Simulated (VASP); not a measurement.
# Ba2HgW2 (P6/mmm) in VASP: further runs

The runs below take Ba2HgW2 through single point, with PBE.

Program: VASP 6.6.1. These are calculated values, not measurements. Logs are shortened: lines on timing, memory, paths and dates and some standing lists are left out, and cuts for length are marked.

## 1. The cell of the first run

Symmetry: P6/mmm, No. 191, hexagonal system. Conventional cell: a = 5.363 Å, b = 5.363 Å, c = 5.966 Å, α = 90.00°, β = 90.00°, γ = 120.00°. Within 3.9 Å of Ba (site symmetry -6m2) lie 2 W at 2.98 Å and 3 Ba at 3.10 Å and 3 Hg at 3.10 Å. Hg (site symmetry 6/mmm) has 6 Ba at 3.10 Å within 4.1 Å. W (site symmetry -6m2) has 2 Ba at 2.98 Å and 3 W at 3.10 Å within 3.9 Å.

The cell was generated, and may not be a known phase.

## 2. Single point, PBE

The input, INCAR:

```
PREC = Accurate ; ENCUT = 500
EDIFF = 1E-6 ; ISMEAR = 0
SIGMA = 0.2 ; LREAL = False
LASPH = True ; NELM = 120
ALGO = Normal ; ISIF = 2
LWAVE = False ; LCHARG = True
GGA = PE ; LELF = True
LVHAR = True ; NBANDS = 38
GGA_COMPAT = False
```

The input, KPOINTS:

```
regular mesh
0
Gamma
  4 4 3
```

The input, POSCAR:

```
Ba2HgW2
1.0
    5.3626388354      0.0000000000      0.0000000000
   -2.6813194177      4.6441814628      0.0000000000
    0.0000000000      0.0000000000      5.9658568426
Ba Hg W
2 1 2
Direct
    0.3333333333      0.6666666667      0.5000000000
    0.6666666667      0.3333333333      0.5000000000
    0.0000000000      0.0000000000      0.5000000000
    0.3333333333      0.6666666667      0.0000000000
    0.6666666667      0.3333333333      0.0000000000
```

Potentials or basis: VASP PAW PBE potentials, release 64 (Ba_sv, Hg, W_sv).

Launch:

```bash
> cat potpaw_PBE.64/Ba_sv/POTCAR potpaw_PBE.64/Hg/POTCAR potpaw_PBE.64/W_sv/POTCAR > POTCAR
> mpirun -np 1 vasp_std > vasp.out
```

OUTCAR:

```text
PREC = Accurate
   ENCUT = 500
   EDIFF = 1E-6
   ISMEAR = 0
   LREAL = False
   LASPH = True
   NELM = 120
   ISIF = 2
   GGA = PE

 ion  position               nearest neighbor table
   1  0.333  0.667  0.500-   4 2.98   4 2.98   3 3.10   2 3.10   2 3.10   3 3.10   3 3.10   2 3.10

   2  0.667  0.333  0.500-   5 2.98   5 2.98   1 3.10   3 3.10   1 3.10   3 3.10   3 3.10   1 3.10

   3  0.000  0.000  0.500-   1 3.10   2 3.10   2 3.10   1 3.10   2 3.10   1 3.10
   4  0.333  0.667  0.000-   1 2.98   1 2.98   5 3.10   5 3.10   5 3.10
   5  0.667  0.333  0.000-   2 2.98   2 2.98   4 3.10   4 3.10   4 3.10

  LATTYP: Found a hexagonal cell.
 ALAT       =     5.3626388354
 C/A-ratio  =     1.1124852942

  Lattice vectors:

 A1 = (   5.3626388354,   0.0000000000,   0.0000000000)
 A2 = (  -2.6813194177,   4.6441814628,   0.0000000000)
 A3 = (   0.0000000000,   0.0000000000,   5.9658568426)

Analysis of symmetry for initial positions (statically):
=====================================================================
 Subroutine PRICEL returns:
 Original cell was already a primitive cell.

 Routine SETGRP: Setting up the symmetry group for a
 hexagonal supercell.

 Subroutine GETGRP returns: Found 24 space group operations
 (whereof 24 operations were pure point group operations)
 out of a pool of 24 trial point group operations.

The static configuration has the point symmetry D_6h.

Analysis of symmetry for dynamics (positions and initial velocities):
=====================================================================
 Subroutine PRICEL returns:
 Original cell was already a primitive cell.

 Routine SETGRP: Setting up the symmetry group for a
 hexagonal supercell.

 Subroutine GETGRP returns: Found 24 space group operations
 (whereof 24 operations were pure point group operations)
 out of a pool of 24 trial point group operations.

The dynamic configuration has the point symmetry D_6h.

 Subroutine INISYM returns: Found 24 space group operations
 (whereof 24 operations are pure point group operations),
 and found     1 'primitive' translations

----------------------------------------------------------------------------------------

                                     Primitive cell

  volume of cell :     148.5801
[... 76 lines left out ...]
   ENCUT  =  500.0 eV  36.75 Ry    6.06 a.u.   9.78  9.78 10.88*2*pi/ulx,y,z
   NELM   =    120;   NELMIN=  2; NELMDL= -5     # of ELM steps
   EDIFF  = 0.1E-05   stopping-criterion for ELM
   LREAL  =      F    real-space projection
   EDIFFG = 0.1E-04   stopping-criterion for IOM
   NSW    =      0    number of steps for IOM
   IBRION =     -1    ionic relax: 0-MD 1-quasi-New 2-CG
   NFREE  =      0    steps in history (QN), initial steepest desc. (CG)
   ISIF   =      2    stress and relaxation
   ISYM   =      2    0-nonsym 1-usesym 2-fastsym
   POTIM  = 0.5000    time-step for ionic-motion
   TEBEG  =    0.0;   TEEND  =   0.0 temperature during run
   PSTRESS=    0.0 pullay stress
   NELECT =      60.0000    total number of electrons
   NUPDOWN=      -1.0000    fix difference up-down
   EMIN   =  10.00;   EMAX   =-10.00  energy-range for DOS
   EFERMI =   0.00;   METHOD = LEGACY
   ISMEAR =     0;   SIGMA  =   0.20  broadening in eV -4-tet -1-fermi 0-gaus
   EFERMI_NEDOS =   21; number of points for ismear=-14 and -15
   IALGO  =     38    algorithm
   IMIX   =      4    mixing-type and parameters
     AMIX     =   0.40;   BMIX     =  1.00
     AMIX_MAG =   1.60;   BMIX_MAG =  1.00
  volume/ion in A,a.u.               =      29.72       200.53
  Fermi-wavevector in a.u.,A,eV,Ry     =   1.210055  2.286672 19.922096  1.464233
  Thomas-Fermi vector in A             =   2.345613
   LORBIT       =      0    0 simple, 1 ext, 2 COOP (PROOUT), +10 PAW based schemes
   GGA     = PE    functional components
   LHFCALC =     F    Hartree Fock is set to
   AEXX    =    0.0000 exact exchange contribution
   IVDW    =     0    specifies the selected vdW correction
   LEPSILON=     F    determine dielectric tensor
   LRPA    =     F    only Hartree local field effects (RPA)
 non-spin polarized calculation
 Gauss-broadening in eV      SIGMA  =   0.20
  energy-cutoff  :      500.00
  volume of cell :      148.58
 maximum number of plane-waves:      3781
 NGX is ok and might be reduce to    40

 number of electron      59.9999999 magnetization

 Free energy of the ion-electron system (eV)
  ---------------------------------------------------
  ext. energy  EPLUGINS =         0.00000000
  ---------------------------------------------------
  free energy    TOTEN  =       -19.29823317 eV

  energy without entropy =      -19.16744280  energy(sigma->0) =      -19.23283798

 E-fermi :   3.8671     XC(G=0):  -9.9945

 val. band max:        3.8088451515   @ k =   0.5000   0.0000   0.3333
 cond. band min:       3.9123477214   @ k =   0.2500   0.2500   0.3333
 fundamental gap:      0.1035025700
 Fermi energy:         3.8671047455

 k-point     1 :       0.0000    0.0000    0.0000
  band No.  band energies     occupation
      1     -70.1843      2.00000
      2     -70.1680      2.00000
      3     -34.4454      2.00000
      4     -34.4087      2.00000
      5     -34.3260      2.00000
      6     -34.3260      2.00000
[... 317 lines left out ...]
     37       6.5219      0.00000
     38       7.0894      0.00000

------------------------ aborting loop because EDIFF is reached ----------------------------------------

  FORCE on cell =-STRESS in cart. coord.  units (eV):
  Direction    XX          YY          ZZ          XY          YZ          ZX
  --------------------------------------------------------------------------------------
  -------------------------------------------------------------------------------------
  Total        1.5475875      1.5475875      1.9410846      0.0000000     -0.0000000      0.0000000
  in kB       16.6880361     16.6880361     20.9312175      0.0000000     -0.0000000      0.0000000
  external PRESSURE =      18.1024299 kB  Pullay stress =       0.0000000 kB

 VOLUME and BASIS-vectors are now :
 -----------------------------------------------------------------------------
  energy-cutoff  :      500.00
  volume of cell :      148.58
      direct lattice vectors                 reciprocal lattice vectors
     5.362638835  0.000000000  0.000000000     0.186475359  0.107661598  0.000000000
    -2.681319418  4.644181463  0.000000000     0.000000000  0.215323197  0.000000000
     0.000000000  0.000000000  5.965856843     0.000000000  0.000000000  0.167620516

 POSITION                                       TOTAL-FORCE (eV/Angst)
 -----------------------------------------------------------------------------------
     -0.00000      3.09612      2.98293        -0.000000      0.000000      0.000000
      2.68132      1.54806      2.98293         0.000000     -0.000000     -0.000000
      0.00000      0.00000      2.98293        -0.000000     -0.000000      0.000000
     -0.00000      3.09612      0.00000        -0.000000     -0.000000      0.000000
      2.68132      1.54806      0.00000         0.000000      0.000000      0.000000
 -----------------------------------------------------------------------------------
    total drift:                                0.000000     -0.000000      0.000000

  FREE ENERGIE OF THE ION-ELECTRON SYSTEM (eV)
  ---------------------------------------------------
  free  energy   TOTEN  =       -19.2982331673 eV

  energy  without entropy=      -19.1674427980  energy(sigma->0) =      -19.23283798
```

OSZICAR:

```text
N       E                     dE             d eps       ncg     rms          rms(c)
DAV:   1     0.593748095236E+03    0.59375E+03   -0.31844E+04   672   0.149E+03
DAV:   2     0.180208537713E+02   -0.57573E+03   -0.55956E+03   680   0.416E+02
DAV:   3    -0.219920275278E+02   -0.40013E+02   -0.38627E+02   874   0.996E+01
DAV:   4    -0.234987999715E+02   -0.15068E+01   -0.14585E+01   872   0.153E+01
DAV:   5    -0.235415622443E+02   -0.42762E-01   -0.42667E-01   790   0.213E+00    0.201E+01
DAV:   6    -0.227404336159E+02    0.80113E+00   -0.79520E+01   760   0.226E+01    0.794E+00
DAV:   7    -0.195229878721E+02    0.32174E+01   -0.81083E+00   742   0.101E+01    0.636E+00
DAV:   8    -0.194726491429E+02    0.50339E-01   -0.19394E+00   770   0.372E+00    0.346E+00
DAV:   9    -0.193238705244E+02    0.14878E+00   -0.13291E+00   744   0.308E+00    0.858E-01
DAV:  10    -0.192983732067E+02    0.25497E-01   -0.10933E-01   750   0.950E-01    0.412E-01
DAV:  11    -0.192993847433E+02   -0.10115E-02   -0.58855E-03   844   0.258E-01    0.240E-01
DAV:  12    -0.192983456776E+02    0.10391E-02   -0.63854E-03   762   0.209E-01    0.535E-02
DAV:  13    -0.192982318260E+02    0.11385E-03   -0.47424E-04   758   0.610E-02    0.193E-02
DAV:  14    -0.192982333165E+02   -0.14905E-05   -0.28746E-05   730   0.170E-02    0.384E-03
DAV:  15    -0.192982331673E+02    0.14920E-06   -0.67722E-07   458   0.402E-03
   1 F= -.19298233E+02 E0= -.19232838E+02  d E =-.130790E+00
```

It took 69 s on 1 thread of Intel Xeon 8481C, shared host; peak memory 0.27 GiB.

Results:

- Free energy: -19.2982 eV
- Pressure: 1.8 GPa
- Band gap on the k mesh: zero (bands 30 and 31 overlap by 0.31 eV)

Levels at points of the mesh, in eV from the Fermi level:
| k point | band 26 | band 27 | band 28 | band 29 | band 30 | band 31 | band 32 | band 33 | band 34 | band 35 |
| --- | --- | --- | --- | --- | --- | --- | --- | --- | --- | --- |
| (0.00, 0.00, 0.00) | -1.45 | -1.09 | -0.39 | -0.39 | -0.27 | -0.27 | 0.38 | 0.38 | 1.29 | 1.29 |
| (0.50, 0.00, 0.00) | -1.95 | -1.17 | -1.01 | -1.01 | -0.18 | 0.14 | 0.24 | 0.85 | 1.10 | 1.81 |

Caveat: spin-orbit coupling is left out, which moves the levels of the heavy elements.

## 3. Single point, PBE

This run uses another cell than the first one, of 41.99 Å³/atom.

The input, INCAR:

```
PREC     = Accurate       # precision mode
ENCUT    = 500            # plane-wave cutoff, eV
EDIFF    = 1E-6           # SCF threshold, eV
ISMEAR   = 0              # smearing method
SIGMA    = 0.2            # smearing width, eV
LREAL    = F              # projectors in reciprocal space
LASPH    = T              # aspherical terms in the spheres
NELM     = 120            # most SCF steps
ALGO     = Normal         # electronic algorithm
ISIF     = 2              # what is computed and relaxed
LWAVE    = F              # write WAVECAR
LCHARG   = F              # write CHGCAR
GGA      = PE             # functional
NBANDS   = 38             # bands
GGA_COMPAT= F
```

The input, KPOINTS:

```
Automatic mesh
0
Gamma
  4 4 2
```

The input, POSCAR:

```
Ba2HgW2
1.0
    4.7475488710      0.0000000000      0.0000000000
   -2.3737744355      4.1114979280      0.0000000000
    0.0000000000      0.0000000000     10.7570914654
Ba Hg W
2 1 2
Direct
    0.0000000000      0.0000000000      0.7148394571
    0.0000000000      0.0000000000      0.2851605429
    0.0000000000      0.0000000000      0.0000000000
    0.3333333333      0.6666666667      0.0000000000
    0.6666666667      0.3333333333      0.0000000000
```

Potentials or basis: VASP PAW PBE potentials, release 64 (Ba_sv, Hg, W_sv).

Launch:

```bash
> cat potpaw_PBE.64/Ba_sv/POTCAR potpaw_PBE.64/Hg/POTCAR potpaw_PBE.64/W_sv/POTCAR > POTCAR
> mpirun -np 1 vasp_std > vasp.out
```

OUTCAR:

```text
PREC = Accurate
   ENCUT = 500
   EDIFF = 1E-6
   ISMEAR = 0
   LREAL = F
   LASPH = T
   NELM = 120
   ISIF = 2
   GGA = PE

 ion  position               nearest neighbor table
   1  0.000  0.000  0.715-   3 3.07   4 4.11   5 4.11   5 4.11   4 4.11   5 4.11   4 4.11   2 4.62

   2  0.000  0.000  0.285-   3 3.07   4 4.11   5 4.11   5 4.11   4 4.11   5 4.11   4 4.11   1 4.62

   3  0.000  0.000  0.000-   4 2.74   5 2.74   5 2.74   4 2.74   5 2.74   4 2.74   1 3.07   2 3.07

   4  0.333  0.667  0.000-   5 2.74   3 2.74   5 2.74   3 2.74   3 2.74   5 2.74   1 4.11   2 4.11
                             1 4.11   2 4.11   1 4.11   2 4.11
   5  0.667  0.333  0.000-   4 2.74   3 2.74   4 2.74   3 2.74   3 2.74   4 2.74   1 4.11   2 4.11
                             2 4.11   1 4.11   2 4.11   1 4.11

  LATTYP: Found a hexagonal cell.
 ALAT       =     4.7475488710
 C/A-ratio  =     2.2658200595

  Lattice vectors:

 A1 = (   4.7475488710,   0.0000000000,   0.0000000000)
 A2 = (  -2.3737744355,   4.1114979280,   0.0000000000)
 A3 = (   0.0000000000,   0.0000000000,  10.7570914654)
[... 162 lines left out ...]

  energy without entropy =      -24.91102394  energy(sigma->0) =      -24.98633063

 E-fermi :   2.4657     XC(G=0):  -8.2668

 val. band max:        2.4273449356   @ k =   0.5000  -0.0000   0.5000
 cond. band min:       2.4731358981   @ k =   0.2500   0.2500   0.5000
 fundamental gap:      0.0457909625
 Fermi energy:         2.4657150677

 k-point     1 :       0.0000    0.0000    0.0000
  band No.  band energies     occupation
      1     -71.0251      2.00000
      2     -70.9385      2.00000
      3     -35.4109      2.00000
      4     -35.4109      2.00000
      5     -35.3595      2.00000
      6     -35.2218      2.00000
[... 317 lines left out ...]
     37       4.5646      0.00000
     38       4.8309      0.00000

------------------------ aborting loop because EDIFF is reached ----------------------------------------

  FORCE on cell =-STRESS in cart. coord.  units (eV):
  Direction    XX          YY          ZZ          XY          YZ          ZX
  --------------------------------------------------------------------------------------
  -------------------------------------------------------------------------------------
  Total        0.5488160      0.5488160      0.2697826      0.0000000      0.0000000      0.0000000
  in kB        4.1876751      4.1876751      2.0585443      0.0000000      0.0000000      0.0000000
  external PRESSURE =       3.4779648 kB  Pullay stress =       0.0000000 kB

 VOLUME and BASIS-vectors are now :
 -----------------------------------------------------------------------------
  energy-cutoff  :      500.00
  volume of cell :      209.97
      direct lattice vectors                 reciprocal lattice vectors
     4.747548871  0.000000000  0.000000000     0.210635009  0.121610179  0.000000000
    -2.373774436  4.111497928  0.000000000     0.000000000  0.243220358  0.000000000
     0.000000000  0.000000000 10.757091465     0.000000000  0.000000000  0.092961932

 POSITION                                       TOTAL-FORCE (eV/Angst)
 -----------------------------------------------------------------------------------
      0.00000      0.00000      7.68959        -0.000000      0.000000     -0.121594
      0.00000      0.00000      3.06750        -0.000000     -0.000000      0.121594
      0.00000      0.00000      0.00000        -0.000000      0.000000     -0.000000
     -0.00000      2.74100      0.00000         0.000000      0.000000     -0.000000
      2.37377      1.37050      0.00000        -0.000000      0.000000     -0.000000
 -----------------------------------------------------------------------------------
    total drift:                                0.000000      0.000000      0.000000

  FREE ENERGIE OF THE ION-ELECTRON SYSTEM (eV)
  ---------------------------------------------------
  free  energy   TOTEN  =       -25.0616373190 eV

  energy  without entropy=      -24.9110239362  energy(sigma->0) =      -24.98633063
```

stdout:

```text
POSCAR found type information on POSCAR BaHgW
 POSCAR found :  3 types and       5 ions
 scaLAPACK will be used
 LDA part: xc-table for (Slater+PW92), standard interpolation
 POSCAR, INCAR and KPOINTS ok, starting setup
 FFT: planning ... GRIDC
 FFT: planning ... GRID_SOFT
 FFT: planning ... GRID
 WAVECAR not read
 entering main loop
```

It used 100 s of CPU time on 1 thread of Intel Xeon 8481C, on a shared host.

What came out:

```yaml
Free_energy: -25.0616 eV
Pressure: 0.3 GPa
Largest_force: 0.122 eV/Å
Band_gap_on_the_k_mesh: zero (bands 30 and 31 overlap by 0.22 eV)
```

Forces in eV/Å, atoms in the order of the input:
```
Ba   0.000  0.000 -0.122
Ba   0.000  0.000  0.122
Hg   0.000  0.000  0.000
W    0.000  0.000  0.000
W    0.000  0.000  0.000
```

Stress tensor (GPa, compression positive):
```
0.42 0.00 0.00
0.00 0.42 0.00
0.00 0.00 0.21
```

Levels at points of the mesh, in eV from the Fermi level:
| k point | band 26 | band 27 | band 28 | band 29 | band 30 | band 31 | band 32 | band 33 | band 34 | band 35 |
| --- | --- | --- | --- | --- | --- | --- | --- | --- | --- | --- |
| (0.00, 0.00, 0.00) | -1.59 | -0.87 | -0.87 | -0.58 | -0.11 | -0.11 | 0.66 | 1.30 | 1.32 | 1.90 |
| (0.50, 0.00, 0.00) | -1.15 | -0.81 | -0.60 | -0.14 | 0.11 | 0.23 | 0.58 | 0.92 | 1.01 | 2.00 |
| (0.00, 0.00, 0.50) | -1.77 | -0.88 | -0.88 | -0.11 | -0.11 | 0.15 | 0.57 | 0.84 | 1.32 | 1.85 |
| (0.50, 0.00, 0.50) | -1.10 | -0.81 | -0.58 | -0.07 | -0.04 | 0.22 | 0.41 | 1.01 | 1.10 | 1.86 |

Caveat: the k points lie up to 0.38 Å⁻¹ apart; spin-orbit coupling is left out, which moves the levels of the heavy elements.

## 4. Single point, PBE

This run uses another cell than the first one, of 26.42 Å³/atom.

The input, INCAR:

```
PREC = Accurate
ENCUT = 500
EDIFF = 1E-6
ISMEAR = 0
SIGMA = 0.2
LREAL = F
LASPH = T
NELM = 120
ALGO = Normal
ISIF = 2
LWAVE = F
LCHARG = F
GGA = PE
NBANDS = 38
GGA_COMPAT = F
```

The input, KPOINTS:

```
Automatic mesh
0
Gamma
  4 4 3
```

The input, POSCAR:

```
Ba2HgW2
1.0
    5.0748346080      0.0000000027      0.0000000000
   -2.5374173063      4.3949356892      0.0000000000
    0.0000000000      0.0000000000      5.9234277495
Ba Hg W
2 1 2
Direct
    0.3333333333      0.6666666667      0.5000000000
    0.6666666667      0.3333333333      0.5000000000
    0.0000000000      0.0000000000      0.0000000000
    0.6666666667      0.3333333333      0.0000000000
    0.3333333333      0.6666666667      0.0000000000
```

Launch:

```bash
> cat potpaw_PBE.64/Ba_sv/POTCAR potpaw_PBE.64/Hg/POTCAR potpaw_PBE.64/W_sv/POTCAR > POTCAR
> mpirun -np 1 vasp_std > vasp.out
```

It took 42 s on 1 thread of Intel Xeon (Emerald Rapids), shared host; peak memory 0.27 GiB.

It converged, with:

- Free energy: -22.8907 eV
- Pressure: 2.0 GPa
- Band gap on the k mesh: zero (bands 30 and 31 overlap by 0.21 eV)

Stress tensor (GPa, compression positive):
```
1.60 0.00 0.00
0.00 1.60 0.00
0.00 0.00 2.93
```

Levels at points of the mesh, in eV from the Fermi level:
| k point | band 27 | band 28 | band 29 | band 30 | band 31 | band 32 | band 33 | band 34 |
| --- | --- | --- | --- | --- | --- | --- | --- | --- |
| (0.00, 0.00, 0.00) | -1.33 | -0.84 | -0.14 | -0.14 | 0.46 | 0.79 | 0.79 | 1.19 |
| (0.50, 0.00, 0.00) | -1.41 | -1.35 | -0.59 | 0.08 | 0.20 | 0.86 | 1.29 | 1.63 |

Caveat: spin-orbit coupling is left out, which moves the levels of the heavy elements.

## 5. Summary

```csv
cell,k mesh,gap on the mesh (eV),pressure (GPa)
"a = 5.363, b = 5.363, c = 5.966 Å, angles 90.0, 90.0, 120.0°, 5 atoms, atomic positions A",4 × 4 × 3,none,1.8
"a = 4.748, b = 4.748, c = 10.757 Å, angles 90.0, 90.0, 120.0°, 5 atoms, atomic positions B",4 × 4 × 2,none,0.3
"a = 5.075, b = 5.075, c = 5.923 Å, angles 90.0, 90.0, 120.0°, 5 atoms, atomic positions C",4 × 4 × 3,none,2.0
```

Alike in all rows: task single point; level PBE; potentials or basis VASP PAW PBE potentials, release 64 (Ba_sv, Hg, W_sv); no spin polarisation; cutoff (eV) 500; smearing gaussian 0.2 eV.

Caveats: some runs use coarse meshes; spin-orbit coupling is left out, which moves the levels of the heavy elements.

Absolute energies hang on the potentials; compare differences alone.

The gap in the log of VASP goes by the Fermi energy; the results here count the filled bands.